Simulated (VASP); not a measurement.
# ScAl (Pm-3m) in VASP: relaxation of volume and atoms at fixed shape with LDA

Aim: the relaxation of volume and atoms at fixed shape of ScAl with LDA.

Program: VASP 6.6.1. These are calculated values, not measurements. Logs are shortened: lines on timing, memory, paths and dates and some standing lists are left out, and cuts for length are marked.

## (1) The cell of the first run

It takes space group Pm-3m (No. 221, cubic). The conventional cell has a = 3.370 Å, b = 3.370 Å, c = 3.370 Å, α = 90.00°, β = 90.00°, γ = 90.00°. Sc (site symmetry m-3m) has 8 Al at 2.92 Å and 6 Sc at 3.37 Å within 3.8 Å. Within 3.8 Å of Al (site symmetry m-3m) lie 8 Sc at 2.92 Å and 6 Al at 3.37 Å.

## (2) Relaxation of volume and atoms at fixed shape, LDA

Input file INCAR:

```
SYSTEM = ScAl
PREC = Accurate
ENCUT = 500
EDIFF = 1E-7
ISMEAR = -1
SIGMA = 0.05
LREAL = .False.
LASPH = .True.
NELM = 120
ALGO = Normal
ISIF = 8
LWAVE = .False.
LCHARG = .False.
IBRION = 2
NSW = 50
EDIFFG = -0.03
GGA_COMPAT = .False.
NELMIN = 4
```

Input file KPOINTS:

```
regular mesh
0
Gamma
  6 6 6
  0 0 0
```

Input file POSCAR:

```
ScAl
1.0
    3.3703490000      0.0000000000      0.0000000000
    0.0000000000      3.3703490000      0.0000000000
    0.0000000000      0.0000000000      3.3703490000
Sc Al
1 1
Direct
    0.5000000000      0.5000000000      0.5000000000
    0.0000000000      0.0000000000      0.0000000000
```

Potentials or basis: VASP PAW LDA potentials, release 64 (Sc_sv, Al).

The run is started by

```console
> cat potpaw_LDA.64/Sc_sv/POTCAR potpaw_LDA.64/Al/POTCAR > POTCAR
> mpirun -np 1 vasp_std > vasp.out
```

OUTCAR:

```text
SYSTEM = ScAl
   PREC = Accurate
   ENCUT = 500
   EDIFF = 1E-7
   ISMEAR = -1
   LREAL = .False.
   LASPH = .True.
   NELM = 120
   ISIF = 8
   IBRION = 2
   NSW = 50
   EDIFFG = -0.03
   NELMIN = 4

 ion  position               nearest neighbor table
   1  0.500  0.500  0.500-   2 2.92   2 2.92   2 2.92   2 2.92   2 2.92   2 2.92   2 2.92   2 2.92

   2  0.000  0.000  0.000-   1 2.92   1 2.92   1 2.92   1 2.92   1 2.92   1 2.92   1 2.92   1 2.92

  LATTYP: Found a simple cubic cell.
 ALAT       =     3.3703490000

  Lattice vectors:

 A1 = (   3.3703490000,   0.0000000000,   0.0000000000)
 A2 = (   0.0000000000,   3.3703490000,   0.0000000000)
 A3 = (   0.0000000000,   0.0000000000,   3.3703490000)

Analysis of symmetry for initial positions (statically):
=====================================================================
 Subroutine PRICEL returns:
 Original cell was already a primitive cell.

 Routine SETGRP: Setting up the symmetry group for a
 simple cubic supercell.

 Subroutine GETGRP returns: Found 48 space group operations
 (whereof 48 operations were pure point group operations)
 out of a pool of 48 trial point group operations.

The static configuration has the point symmetry O_h .

Analysis of symmetry for dynamics (positions and initial velocities):
=====================================================================
 Subroutine PRICEL returns:
 Original cell was already a primitive cell.

 Routine SETGRP: Setting up the symmetry group for a
 simple cubic supercell.

 Subroutine GETGRP returns: Found 48 space group operations
 (whereof 48 operations were pure point group operations)
 out of a pool of 48 trial point group operations.

The dynamic configuration has the point symmetry O_h .

 Subroutine INISYM returns: Found 48 space group operations
 (whereof 48 operations are pure point group operations),
 and found     1 'primitive' translations

----------------------------------------------------------------------------------------

                                     Primitive cell

  volume of cell :      38.2846

  direct lattice vectors                    reciprocal lattice vectors
     3.370349000  0.000000000  0.000000000     0.296705178  0.000000000  0.000000000
     0.000000000  3.370349000  0.000000000     0.000000000  0.296705178  0.000000000
     0.000000000  0.000000000  3.370349000     0.000000000  0.000000000  0.296705178

  length of vectors
     3.370349000  3.370349000  3.370349000     0.296705178  0.296705178  0.296705178

  position of ions in fractional coordinates (direct lattice)
     0.500000000  0.500000000  0.500000000
     0.000000000  0.000000000  0.000000000

  ion indices of the primitive-cell ions
   primitive index   ion index
                 1           1
                 2           2

----------------------------------------------------------------------------------------

 KPOINTS: regular mesh

Automatic generation of k-mesh.
 Grid dimensions read from file:
 generate k-points for:    6    6    6

 Generating k-lattice:

  Cartesian coordinates                     Fractional coordinates (reciprocal lattice)
     0.049450863  0.000000000  0.000000000     0.166666667  0.000000000  0.000000000
     0.000000000  0.049450863  0.000000000     0.000000000  0.166666667  0.000000000
     0.000000000  0.000000000  0.049450863     0.000000000  0.000000000  0.166666667

  Length of vectors
     0.049450863  0.049450863  0.049450863

  Shift w.r.t. Gamma in fractional coordinates (k-lattice)
     0.000000000  0.000000000  0.000000000

 Subroutine IBZKPT returns following result:
 ===========================================

 Found     20 irreducible k-points:

 Following reciprocal coordinates:
            Coordinates               Weight
  0.000000  0.000000  0.000000      1.000000
  0.166667  0.000000  0.000000      6.000000
  0.333333  0.000000  0.000000      6.000000
  0.500000  0.000000  0.000000      3.000000
  0.166667  0.166667  0.000000     12.000000
  0.333333  0.166667  0.000000     24.000000
[... 12 lines left out ...]
  0.500000  0.500000  0.333333      6.000000
  0.500000  0.500000  0.500000      1.000000
   k-points           NKPTS =     20   k-points in BZ     NKDIM =     20   number of bands    NBANDS=     11
   number of dos      NEDOS =    301   number of ions     NIONS =      2
   total plane-waves  NPLWV =  21952
   dimension x,y,z NGX =    28 NGY =   28 NGZ =   28
   dimension x,y,z NGXF=    56 NGYF=   56 NGZF=   56
   ions per type =               1   1
   NGX,Y,Z   is equivalent  to a cutoff of  13.81, 13.81, 13.81 a.u.
   NGXF,Y,Z  is equivalent  to a cutoff of  27.62, 27.62, 27.62 a.u.
 SYSTEM =  ScAl
   PREC   = accura    normal or accurate (medium, high low for compatibility)
   ISTART =      0    job   : 0-new  1-cont  2-samecut
   ICHARG =      2    charge: 1-file 2-atom 10-const
   ISPIN  =      1    spin polarized calculation?
   LNONCOLLINEAR =      F non collinear calculations
   LSORBIT =      F    spin-orbit coupling
   LASPH  =      T    aspherical Exc in radial PAW
   ENCUT  =  500.0 eV  36.75 Ry    6.06 a.u.   6.14  6.14  6.14*2*pi/ulx,y,z
   NELM   =    120;   NELMIN=  4; NELMDL= -5     # of ELM steps
   EDIFF  = 0.1E-06   stopping-criterion for ELM
   LREAL  =      F    real-space projection
   EDIFFG = -.3E-01   stopping-criterion for IOM
   NSW    =     50    number of steps for IOM
   IBRION =      2    ionic relax: 0-MD 1-quasi-New 2-CG
   NFREE  =      1    steps in history (QN), initial steepest desc. (CG)
   ISIF   =      8    stress and relaxation
   ISYM   =      2    0-nonsym 1-usesym 2-fastsym
   POTIM  = 0.5000    time-step for ionic-motion
   TEBEG  =    0.0;   TEEND  =   0.0 temperature during run
   PSTRESS=    0.0 pullay stress
   NELECT =      14.0000    total number of electrons
   NUPDOWN=      -1.0000    fix difference up-down
   EMIN   =  10.00;   EMAX   =-10.00  energy-range for DOS
   EFERMI =   0.00;   METHOD = LEGACY
   ISMEAR =    -1;   SIGMA  =   0.05  broadening in eV -4-tet -1-fermi 0-gaus
   EFERMI_NEDOS =   21; number of points for ismear=-14 and -15
   IALGO  =     38    algorithm
   IMIX   =      4    mixing-type and parameters
     AMIX     =   0.40;   BMIX     =  1.00
     AMIX_MAG =   1.60;   BMIX_MAG =  1.00
  volume/ion in A,a.u.               =      19.14       129.18
  Fermi-wavevector in a.u.,A,eV,Ry     =   1.170692  2.212287 18.647052  1.370520
  Thomas-Fermi vector in A             =   2.307147
   LORBIT       =      0    0 simple, 1 ext, 2 COOP (PROOUT), +10 PAW based schemes
   GGA     = CA    functional components
   LHFCALC =     F    Hartree Fock is set to
   AEXX    =    0.0000 exact exchange contribution
   IVDW    =     0    specifies the selected vdW correction
   LEPSILON=     F    determine dielectric tensor
   LRPA    =     F    only Hartree local field effects (RPA)
 conjugate gradient relaxation of ions
 non-spin polarized calculation
  energy-cutoff  :      500.00
  volume of cell :       38.28
 maximum number of plane-waves:       992
 NGX is ok and might be reduce to    28

--------------------------------------- Ionic step        1  -------------------------------------------

 number of electron      14.0000002 magnetization

 Free energy of the ion-electron system (eV)
  ---------------------------------------------------
  ext. energy  EPLUGINS =         0.00000000
  ---------------------------------------------------
  free energy    TOTEN  =       -11.86294182 eV

  energy without entropy =      -11.85483421  energy(sigma->0) =      -11.85888802

------------------------ aborting loop because EDIFF is reached ----------------------------------------

  FORCE on cell =-STRESS in cart. coord.  units (eV):
  Direction    XX          YY          ZZ          XY          YZ          ZX
  --------------------------------------------------------------------------------------
  -------------------------------------------------------------------------------------
  Total       -1.0031839     -1.0031839     -1.0031839     -0.0000000      0.0000000      0.0000000
  in kB      -41.9823276    -41.9823276    -41.9823276     -0.0000000      0.0000000      0.0000000
  external PRESSURE =     -41.9823276 kB  Pullay stress =       0.0000000 kB

 VOLUME and BASIS-vectors are now :
 -----------------------------------------------------------------------------
  energy-cutoff  :      500.00
  volume of cell :       38.28
      direct lattice vectors                 reciprocal lattice vectors
     3.370349000  0.000000000  0.000000000     0.296705178  0.000000000  0.000000000
     0.000000000  3.370349000  0.000000000     0.000000000  0.296705178  0.000000000
     0.000000000  0.000000000  3.370349000     0.000000000  0.000000000  0.296705178
[... 37 lines left out ...]
 POSITION                                       TOTAL-FORCE (eV/Angst)
 -----------------------------------------------------------------------------------
      1.64440      1.64440      1.64440         0.000000      0.000000      0.000000
      0.00000      0.00000      0.00000         0.000000      0.000000      0.000000
 -----------------------------------------------------------------------------------
    total drift:                                0.000000      0.000000      0.000000

  FREE ENERGIE OF THE ION-ELECTRON SYSTEM (eV)
  ---------------------------------------------------
  free  energy   TOTEN  =       -11.8858282068 eV

  energy  without entropy=      -11.8788053571  energy(sigma->0) =      -11.88231678

--------------------------------------- Ionic step        3  -------------------------------------------

 number of electron      14.0000002 magnetization

 Free energy of the ion-electron system (eV)
  ---------------------------------------------------
  ext. energy  EPLUGINS =         0.00000000
  ---------------------------------------------------
  free energy    TOTEN  =       -11.89003633 eV

  energy without entropy =      -11.88275135  energy(sigma->0) =      -11.88639384

 E-fermi :   6.2660     XC(G=0): -10.7515

 val. band max:        6.1727152600   @ k =   0.3333   0.0000   0.0000
 cond. band min:       6.3001158711   @ k =   0.5000   0.1667   0.0000
 fundamental gap:      0.1274006110
 Fermi energy:         6.2660228720

 k-point     1 :       0.0000    0.0000    0.0000
  band No.  band energies     occupation
      1     -42.4438      2.00000
      2     -21.3689      2.00000
      3     -21.3689      2.00000
      4     -21.3689      2.00000
      5      -2.3610      2.00000
      6       5.4855      2.00000
      7       5.4855      2.00000
      8       9.0597      0.00000
      9       9.0597      0.00000
     10       9.0597      0.00000
     11      10.2200      0.00000

 k-point     2 :       0.1667    0.0000    0.0000
  band No.  band energies     occupation
      1     -42.4388      2.00000
      2     -21.4263      2.00000
      3     -21.3638      2.00000
      4     -21.3638      2.00000
      5      -1.9481      2.00000
      6       5.0422      2.00000
      7       5.6898      1.99998
      8       8.1921      0.00000
      9       8.1921      0.00000
     10       9.1200      0.00000
     11       9.4909      0.00000
[... 272 lines left out ...]
 POSITION                                       TOTAL-FORCE (eV/Angst)
 -----------------------------------------------------------------------------------
      1.65560      1.65560      1.65560         0.000000      0.000000      0.000000
      0.00000      0.00000      0.00000         0.000000      0.000000      0.000000
 -----------------------------------------------------------------------------------
    total drift:                                0.000000      0.000000      0.000000

  FREE ENERGIE OF THE ION-ELECTRON SYSTEM (eV)
  ---------------------------------------------------
  free  energy   TOTEN  =       -11.8900363281 eV

  energy  without entropy=      -11.8827513538  energy(sigma->0) =      -11.88639384

 reached required accuracy - stopping structural energy minimisation
```

Run time: 19 s. Hardware: 1 thread of Intel Xeon 8481C, shared host; peak memory 0.15 GiB.

Results:

| Property | Result |
| --- | --- |
| Free energy | -11.8900 eV |
| Relaxed volume | 18.15 Å³/atom |
| Relaxed cell | a = 3.311 Å, b = 3.311 Å, c = 3.311 Å, α = 90.00°, β = 90.00°, γ = 90.00° |
| Space group after relaxing (to 0.1 Å) | Pm-3m (No. 221) |
| Energy gained by relaxing | 13.5 meV/atom |
| Ionic steps | 3 |
| Pressure after relaxing | 0.0 GPa |
| Band gap on the k mesh | zero (bands 7 and 8 overlap by 1.07 eV) |

The path:
```tsv
step	energy change (eV)	largest force (eV/Å)	pressure (GPa)	volume (Å³)
1	0.0000	0.0000	-4.20	38.28
2	-0.0229	0.0000	1.86	35.57
3	-0.0271	0.0000	0.01	36.30
```

Final structure:
```
CELL_PARAMETERS angstrom
3.31119 0.00000 0.00000
0.00000 3.31119 0.00000
0.00000 0.00000 3.31119
ATOMIC_POSITIONS crystal
Sc 0.50000 0.50000 0.50000
Al 0.00000 0.00000 0.00000
```

Levels at points of the mesh, in eV from the Fermi level:
```
           k point  band 3  band 4  band 5  band 6  band 7  band 8  band 9  band 10  band 11
(0.00, 0.00, 0.00)  -27.63  -27.63   -8.63   -0.78   -0.78    2.79    2.79     2.79     3.95
(0.50, 0.00, 0.00)  -27.61  -27.61   -5.70   -4.64    0.20    0.76    0.76     3.04     4.00
(0.50, 0.50, 0.00)  -27.83  -27.59   -4.84   -1.80   -1.80   -0.87    1.53     1.53     3.86
(0.50, 0.50, 0.50)  -27.80  -27.80   -2.69   -2.69   -2.69   -0.29    3.13     3.13     3.13
```

The gap in the log of VASP goes by the Fermi energy; the results here count the filled bands.